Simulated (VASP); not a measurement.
# Al (P6_3/mmc) in VASP: a series of runs

The runs below take Al through relaxation of cell and atoms, single point, with PBEsol.

All numbers are computed with VASP 6.6.1; they aren't measurements. Logs are shortened: lines on timing, memory, paths and dates and some standing lists are left out, and cuts for length are marked.

## (1) The cell of the first run

It takes space group P6_3/mmc (No. 194, hexagonal). Conventional cell: a = 2.828 Å, b = 2.828 Å, c = 4.702 Å, α = 90.00°, β = 90.00°, γ = 120.00°. Al (site symmetry -6m2) has 12 Al at 2.83 to 2.86 Å within 3.7 Å.

This isn't the form of Al at room conditions, which is fcc.

## (2) Relaxation of cell and atoms, PBEsol

File INCAR:

```
PREC     = Accurate       # precision mode
ENCUT    = 500            # plane-wave cutoff, eV
EDIFF    = 1E-7           # SCF threshold, eV
ISMEAR   = 0              # smearing method
SIGMA    = 0.1            # smearing width, eV
LREAL    = False          # projectors in reciprocal space
LASPH    = True           # aspherical terms in the spheres
NELM     = 120            # most SCF steps
ALGO     = Normal         # electronic algorithm
ISIF     = 3              # what is computed and relaxed
LWAVE    = False          # write WAVECAR
LCHARG   = False          # write CHGCAR
GGA      = PS             # functional
IBRION   = 2              # ionic algorithm
NSW      = 100            # ionic steps
EDIFFG   = -0.005         # ionic threshold
GGA_COMPAT= False        
NELMIN   = 4
```

File KPOINTS:

```
Automatic mesh
0
Gamma
  18 18 10
```

File POSCAR:

```
Al
1.0
    2.8279072859      0.0000000000      0.0000000000
   -1.4139536429      2.4490395491      0.0000000000
    0.0000000000      0.0000000000      4.7019100226
Al
2
Direct
    0.3333333333      0.6666666667      0.2500000000
    0.6666666667      0.3333333333      0.7500000000
```

Potentials or basis: VASP PAW PBE potentials, release 64 (Al).

On the command line:

```bash
> cat potpaw_PBE.64/Al/POTCAR > POTCAR
> mpirun -np 1 vasp_std > vasp.out
```

OUTCAR:

```text
PREC = Accurate
   ENCUT = 500
   EDIFF = 1E-7
   ISMEAR = 0
   LREAL = False
   LASPH = True
   NELM = 120
   ISIF = 3
   GGA = PS
   IBRION = 2
   NSW = 100
   EDIFFG = -0.005
   NELMIN = 4

 ion  position               nearest neighbor table
   1  0.333  0.667  0.250-   2 2.86   2 2.86   2 2.86   2 2.86   2 2.86   2 2.86
   2  0.667  0.333  0.750-   1 2.86   1 2.86   1 2.86   1 2.86   1 2.86   1 2.86

  LATTYP: Found a hexagonal cell.
 ALAT       =     2.8279072859
 C/A-ratio  =     1.6626818164

  Lattice vectors:

 A1 = (   2.8279072859,   0.0000000000,   0.0000000000)
 A2 = (  -1.4139536429,   2.4490395491,   0.0000000000)
 A3 = (   0.0000000000,   0.0000000000,   4.7019100226)

Analysis of symmetry for initial positions (statically):
=====================================================================
 Subroutine PRICEL returns:
 Original cell was already a primitive cell.

 Routine SETGRP: Setting up the symmetry group for a
 hexagonal supercell.

 Subroutine GETGRP returns: Found 24 space group operations
 (whereof 12 operations were pure point group operations)
 out of a pool of 24 trial point group operations.

The static configuration has the point symmetry D_3d.
 The point group associated with its full space group is D_6h.

Analysis of symmetry for dynamics (positions and initial velocities):
=====================================================================
 Subroutine PRICEL returns:
 Original cell was already a primitive cell.

 Routine SETGRP: Setting up the symmetry group for a
 hexagonal supercell.

 Subroutine GETGRP returns: Found 24 space group operations
 (whereof 12 operations were pure point group operations)
 out of a pool of 24 trial point group operations.

The dynamic configuration has the point symmetry D_3d.
 The point group associated with its full space group is D_6h.

 Subroutine INISYM returns: Found 24 space group operations
 (whereof 12 operations are pure point group operations),
 and found     1 'primitive' translations

----------------------------------------------------------------------------------------

                                     Primitive cell

  volume of cell :      32.5638

  direct lattice vectors                    reciprocal lattice vectors
     2.827907286  0.000000000  0.000000000     0.353618382  0.204161668  0.000000000
    -1.413953643  2.449039549  0.000000000     0.000000000  0.408323337  0.000000000
     0.000000000  0.000000000  4.701910023     0.000000000  0.000000000  0.212679527

  length of vectors
     2.827907286  2.827907286  4.701910023     0.408323337  0.408323337  0.212679527

  position of ions in fractional coordinates (direct lattice)
     0.333333333  0.666666667  0.250000000
     0.666666667  0.333333333  0.750000000

  ion indices of the primitive-cell ions
   primitive index   ion index
                 1           1
                 2           2

----------------------------------------------------------------------------------------

 KPOINTS: Automatic mesh

Automatic generation of k-mesh.
 Grid dimensions read from file:
 generate k-points for:   18   18   10

 Generating k-lattice:

  Cartesian coordinates                     Fractional coordinates (reciprocal lattice)
     0.019645466  0.011342315  0.000000000     0.055555556  0.000000000  0.000000000
     0.000000000  0.022684630  0.000000000     0.000000000  0.055555556  0.000000000
[... 54 lines left out ...]
   LSORBIT =      F    spin-orbit coupling
   LASPH  =      T    aspherical Exc in radial PAW
   ENCUT  =  500.0 eV  36.75 Ry    6.06 a.u.   5.16  5.16  8.57*2*pi/ulx,y,z
   NELM   =    120;   NELMIN=  4; NELMDL= -5     # of ELM steps
   EDIFF  = 0.1E-06   stopping-criterion for ELM
   LREAL  =      F    real-space projection
   EDIFFG = -.5E-02   stopping-criterion for IOM
   NSW    =    100    number of steps for IOM
   IBRION =      2    ionic relax: 0-MD 1-quasi-New 2-CG
   NFREE  =      1    steps in history (QN), initial steepest desc. (CG)
   ISIF   =      3    stress and relaxation
   ISYM   =      2    0-nonsym 1-usesym 2-fastsym
   POTIM  = 0.5000    time-step for ionic-motion
   TEBEG  =    0.0;   TEEND  =   0.0 temperature during run
   PSTRESS=    0.0 pullay stress
   NELECT =       6.0000    total number of electrons
   NUPDOWN=      -1.0000    fix difference up-down
   EMIN   =  10.00;   EMAX   =-10.00  energy-range for DOS
   EFERMI =   0.00;   METHOD = LEGACY
   ISMEAR =     0;   SIGMA  =   0.10  broadening in eV -4-tet -1-fermi 0-gaus
   EFERMI_NEDOS =   21; number of points for ismear=-14 and -15
   IALGO  =     38    algorithm
   IMIX   =      4    mixing-type and parameters
     AMIX     =   0.40;   BMIX     =  1.00
     AMIX_MAG =   1.60;   BMIX_MAG =  1.00
  volume/ion in A,a.u.               =      16.28       109.88
  Fermi-wavevector in a.u.,A,eV,Ry     =   0.931566  1.760404 11.807335  0.867815
  Thomas-Fermi vector in A             =   2.058072
   LORBIT       =      0    0 simple, 1 ext, 2 COOP (PROOUT), +10 PAW based schemes
   GGA     = PS    functional components
   LHFCALC =     F    Hartree Fock is set to
   AEXX    =    0.0000 exact exchange contribution
   IVDW    =     0    specifies the selected vdW correction
   LEPSILON=     F    determine dielectric tensor
   LRPA    =     F    only Hartree local field effects (RPA)
 conjugate gradient relaxation of ions
 non-spin polarized calculation
 Gauss-broadening in eV      SIGMA  =   0.10
  energy-cutoff  :      500.00
  volume of cell :       32.56
 maximum number of plane-waves:       841
 NGX is ok and might be reduce to    24

--------------------------------------- Ionic step        1  -------------------------------------------

 number of electron       6.0000000 magnetization

 Free energy of the ion-electron system (eV)
  ---------------------------------------------------
  ext. energy  EPLUGINS =         0.00000000
  ---------------------------------------------------
  free energy    TOTEN  =        -8.11570159 eV

  energy without entropy =       -8.11024902  energy(sigma->0) =       -8.11297531

------------------------ aborting loop because EDIFF is reached ----------------------------------------

  FORCE on cell =-STRESS in cart. coord.  units (eV):
  Direction    XX          YY          ZZ          XY          YZ          ZX
  --------------------------------------------------------------------------------------
  -------------------------------------------------------------------------------------
  Total        0.0432641      0.0432641      0.0424046      0.0000000      0.0000000     -0.0000000
  in kB        2.1286436      2.1286436      2.0863556      0.0000000      0.0000000     -0.0000000
  external PRESSURE =       2.1145476 kB  Pullay stress =       0.0000000 kB

 VOLUME and BASIS-vectors are now :
 -----------------------------------------------------------------------------
  energy-cutoff  :      500.00
  volume of cell :       32.56
      direct lattice vectors                 reciprocal lattice vectors
     2.827907286  0.000000000  0.000000000     0.353618382  0.204161668  0.000000000
    -1.413953643  2.449039549  0.000000000     0.000000000  0.408323337  0.000000000
     0.000000000  0.000000000  4.701910023     0.000000000  0.000000000  0.212679527

 POSITION                                       TOTAL-FORCE (eV/Angst)
 -----------------------------------------------------------------------------------
     -0.00000      1.63269      1.17548        -0.000000      0.000000      0.000000
      1.41395      0.81635      3.52643         0.000000     -0.000000      0.000000
 -----------------------------------------------------------------------------------
    total drift:                                0.000000     -0.000000      0.000000

  FREE ENERGIE OF THE ION-ELECTRON SYSTEM (eV)
  ---------------------------------------------------
  free  energy   TOTEN  =        -8.1157015911 eV

  energy  without entropy=       -8.1102490198  energy(sigma->0) =       -8.11297531

--------------------------------------- Ionic step        2  -------------------------------------------

 number of electron       6.0000000 magnetization

 Free energy of the ion-electron system (eV)
  ---------------------------------------------------
  ext. energy  EPLUGINS =         0.00000000
  ---------------------------------------------------
  free energy    TOTEN  =        -8.11575606 eV

  energy without entropy =       -8.11028595  energy(sigma->0) =       -8.11302100

 E-fermi :   8.0462     XC(G=0): -10.2952

 val. band max:        8.0397512586   @ k =   0.2222   0.1111   0.2000
 cond. band min:       8.0542425226   @ k =   0.2778   0.0556   0.2000
 fundamental gap:      0.0144912640
 Fermi energy:         8.0461727447

 k-point     1 :       0.0000    0.0000    0.0000
  band No.  band energies     occupation
      1      -3.1466      2.00000
      2       3.3296      2.00000
      3       3.4422      2.00000
      4      18.9897      0.00000
      5      18.9897      0.00000
      6      19.3022      0.00000
      7      19.3022      0.00000
[... 221 lines left out ...]
 k-point    24 :       0.3889    0.1111    0.0000
  band No.  band energies     occupation
      1       1.8475      2.00000
      2       4.4340      2.00000
      3       8.0157      1.33345
      4       8.3452      0.00002
      5      10.3556      0.00000
      6      10.7005      0.00000
      7      11.8622      0.00000

 [... further k-points ...]
[... 5 lines left out ...]
  --------------------------------------------------------------------------------------
  -------------------------------------------------------------------------------------
  Total       -0.0063064     -0.0063064     -0.0085478     -0.0000000      0.0000000      0.0000000
  in kB       -0.3093214     -0.3093214     -0.4192540     -0.0000000      0.0000000      0.0000000
  external PRESSURE =      -0.3459656 kB  Pullay stress =       0.0000000 kB

 VOLUME and BASIS-vectors are now :
 -----------------------------------------------------------------------------
  energy-cutoff  :      500.00
  volume of cell :       32.67
      direct lattice vectors                 reciprocal lattice vectors
     2.830858454  0.000000000 -0.000000000     0.353249735  0.203948830  0.000000000
    -1.415429227  2.451595336 -0.000000000    -0.000000000  0.407897660  0.000000000
     0.000000000  0.000000000  4.706719396     0.000000000  0.000000000  0.212462209

 POSITION                                       TOTAL-FORCE (eV/Angst)
 -----------------------------------------------------------------------------------
     -0.00000      1.63440      1.17668        -0.000000     -0.000000      0.000000
      1.41543      0.81720      3.53004         0.000000      0.000000      0.000000
 -----------------------------------------------------------------------------------
    total drift:                                0.000000     -0.000000      0.000000

  FREE ENERGIE OF THE ION-ELECTRON SYSTEM (eV)
  ---------------------------------------------------
  free  energy   TOTEN  =        -8.1157560557 eV

  energy  without entropy=       -8.1102859499  energy(sigma->0) =       -8.11302100

 reached required accuracy - stopping structural energy minimisation
```

Wall time 45 s (1 thread of Intel Xeon 8481C, shared host); peak memory 0.17 GiB.

What came out:

| Property | Result |
| --- | --- |
| Free energy | -8.1158 eV |
| Relaxed volume | 16.33 Å³/atom |
| Relaxed cell | a = 2.831 Å, b = 2.831 Å, c = 4.707 Å, α = 90.00°, β = 90.00°, γ = 120.00° |
| Space group after relaxing (to 0.1 Å) | P6_3/mmc (No. 194) |
| Energy gained by relaxing | 0.0 meV/atom |
| Ionic steps | 2 |
| Pressure after relaxing | 0.0 GPa |
| Band gap on the k mesh | zero (bands 3 and 4 overlap by 7.21 eV) |

Final structure:
```
Al
1.0
     2.83086    0.00000    0.00000
    -1.41543    2.45160    0.00000
     0.00000    0.00000    4.70672
Al
2
Direct
  0.33333 0.66667 0.25000
  0.66667 0.33333 0.75000
```

Caveat: the PAW data sets were made with another functional, which shifts forces and pressure a little.

## (3) Single point, PBEsol

This run uses another cell than the first one, of 16.32 Å³/atom.

File INCAR:

```
SYSTEM = Al
ALGO     = Normal         ! electronic algorithm
EDIFF    = 1E-6           ! SCF threshold, eV
ENCUT    = 500            ! plane-wave cutoff, eV
GGA      = PS             ! functional
GGA_COMPAT= .False.      
ISIF     = 2              ! what is computed and relaxed
ISMEAR   = 0              ! smearing method
LASPH    = .True.         ! aspherical terms in the spheres
LCHARG   = .False.        ! write CHGCAR
LREAL    = .False.        ! projectors in reciprocal space
LWAVE    = .False.        ! write WAVECAR
NBANDS   = 10             ! bands
NELM     = 120            ! most SCF steps
PREC     = Accurate       ! precision mode
SIGMA    = 0.1            ! smearing width, eV
```

File KPOINTS:

```
k-points
0
Gamma
  18 18 10
  0 0 0
```

File POSCAR:

```
Al
1.0
    2.8299515677      0.0000000000      0.0000000000
   -1.4149757838      2.4508099491      0.0000000000
    0.0000000000      0.0000000000      4.7054620090
Al
2
Direct
    0.3333333333      0.6666666667      0.2500000000
    0.6666666667      0.3333333333      0.7500000000
```

Potentials or basis: VASP PAW PBE potentials, release 64 (Al).

On the command line:

```bash
> cat potpaw_PBE.64/Al/POTCAR > POTCAR
> mpirun -np 1 vasp_std > vasp.out
```

Run time: 39 s. Hardware: 1 thread of Intel Xeon 8481C, shared host; peak memory 0.18 GiB.

The run converged. Its results:

```
Free energy            : -8.1158 eV
Pressure               : 0.0 GPa
Band gap on the k mesh : zero (bands 3 and 4 overlap by 7.21 eV)
```

Levels at points of the mesh, in eV from the Fermi level:
```tsv
k point	band 1	band 2	band 3	band 4	band 5	band 6	band 7	band 8
(0.00, 0.00, 0.00)	-11.20	-4.72	-4.61	10.95	10.95	11.26	11.26	11.91
(0.50, 0.00, 0.00)	-5.26	-5.11	0.61	1.00	1.46	1.67	5.87	7.55
(0.00, 0.00, 0.50)	-9.54	-9.54	3.13	3.13	12.11	12.11	12.11	12.11
(0.50, 0.00, 0.50)	-3.92	-3.92	-3.19	-3.19	7.29	7.29	7.59	7.59
```

Caveat: the PAW data sets were made with another functional, which shifts forces and pressure a little.

## (4) Relaxation of cell and atoms, PBEsol

This run uses another cell than the first one, of 9.99 Å³/atom.

File INCAR:

```
  ALGO = Normal
  EDIFF = 1E-7
  EDIFFG = -0.05
  ENCUT = 500
  GGA = PS
  GGA_COMPAT = F
  IBRION = 2
  ISIF = 3
  ISMEAR = 0
  LASPH = T
  LCHARG = F
  LREAL = F
  LWAVE = F
  NELM = 120
  NELMIN = 4
  NSW = 100
  PREC = Accurate
  SIGMA = 0.1
```

File KPOINTS:

```
k-points
0
Gamma
  9 9 6
```

File POSCAR:

```
Al
1.0
    2.4409951600      0.0000000000      0.0000000000
   -1.2204975800      2.1139638200      0.0000000000
    0.0000000000      0.0000000000      3.8724940100
Al
2
Direct
    0.3333333300      0.6666666700      0.2500000000
    0.6666666700      0.3333333300      0.7500000000
```

On the command line:

```bash
> cat potpaw_PBE.64/Al/POTCAR > POTCAR
> mpirun -np 1 vasp_std > vasp.out
```

It took 14 s on 1 thread of AMD EPYC (Zen 3), shared host; peak memory 0.09 GiB.

The run converged. Its results:

```yaml
Free_energy: -8.1255 eV
Relaxed_volume: 16.37 Å³/atom
Relaxed_cell: a = 2.834 Å, b = 2.834 Å, c = 4.708 Å, α = 90.00°, β = 90.00°, γ = 120.00°
Space_group_after_relaxing_to_0.1_Å: P6_3/mmc (No. 194)
Energy_gained_by_relaxing: 1418.9 meV/atom
Ionic_steps: 5
Pressure_after_relaxing: -0.4 GPa
Band_gap_on_the_k_mesh: zero (bands 3 and 4 overlap by 6.81 eV)
```

Stress tensor (GPa, compression positive):
```
-0.48  0.00  0.00
 0.00 -0.48  0.00
 0.00  0.00 -0.30
```

Step by step:
```csv
step,energy change (eV),largest force (eV/Å),pressure (GPa),volume (Å³)
1,0.0000,0.0000,108.80,19.98
2,-2.0587,0.0000,-12.31,46.70
3,-2.8291,0.0000,0.22,32.50
4,-2.8292,0.0000,-0.49,32.79
5,-2.8377,0.0000,-0.42,32.75
```

Final structure:
```cif
data_structure
_symmetry_space_group_name_H-M 'P 1'
_symmetry_Int_Tables_number 1
_cell_length_a 2.8340
_cell_length_b 2.8340
_cell_length_c 4.7080
_cell_angle_alpha 90.000
_cell_angle_beta 90.000
_cell_angle_gamma 120.000
_cell_volume 32.75
loop_
_atom_site_label
_atom_site_type_symbol
_atom_site_fract_x
_atom_site_fract_y
_atom_site_fract_z
_atom_site_occupancy
Al1 Al 0.33333 0.66667 0.25000 1
Al2 Al 0.66667 0.33333 0.75000 1
```

Levels at points of the mesh, in eV from the Fermi level:
| k point | band 1 | band 2 | band 3 | band 4 | band 5 | band 6 |
| --- | --- | --- | --- | --- | --- | --- |
| (0.00, 0.00, 0.00) | -11.10 | -4.62 | -4.51 | 10.99 | 10.99 | 11.32 |
| (0.00, 0.00, 0.50) | -9.44 | -9.44 | 3.23 | 3.23 | 12.16 | 12.16 |

Caveat: the volume moved by over 15 % at a fixed basis, so the end points are rough; the PAW data sets were made with another functional, which shifts forces and pressure a little.

## (5) Overview

```csv
task,cell,k mesh,gap on the mesh (eV),pressure (GPa),relaxed volume (Å³/atom)
relaxation of cell and atoms,"relaxed from a = 2.828, b = 2.828, c = 4.702 Å, angles 90.0, 90.0, 120.0°, 2 atoms",18 × 18 × 10,none,0.0,16.33
single point,"a = 2.830, b = 2.830, c = 4.705 Å, angles 90.0, 90.0, 120.0°, 2 atoms",18 × 18 × 10,none,0.0,-
relaxation of cell and atoms,"relaxed from a = 2.441, b = 2.441, c = 3.872 Å, angles 90.0, 90.0, 120.0°, 2 atoms",9 × 9 × 6,none,-0.4,16.37
```

Alike in all rows: level PBEsol; potentials or basis VASP PAW PBE potentials, release 64 (Al); no spin polarisation; cutoff (eV) 500; smearing gaussian 0.1 eV.

Caveats: the PAW data sets were made with another functional, which shifts forces and pressure a little; the volume moved by over 15 % at a fixed basis, so the end points are rough (at least some runs).

Absolute energies hang on the potentials; compare differences alone.

The gap in the log of VASP goes by the Fermi energy; the results here count the filled bands.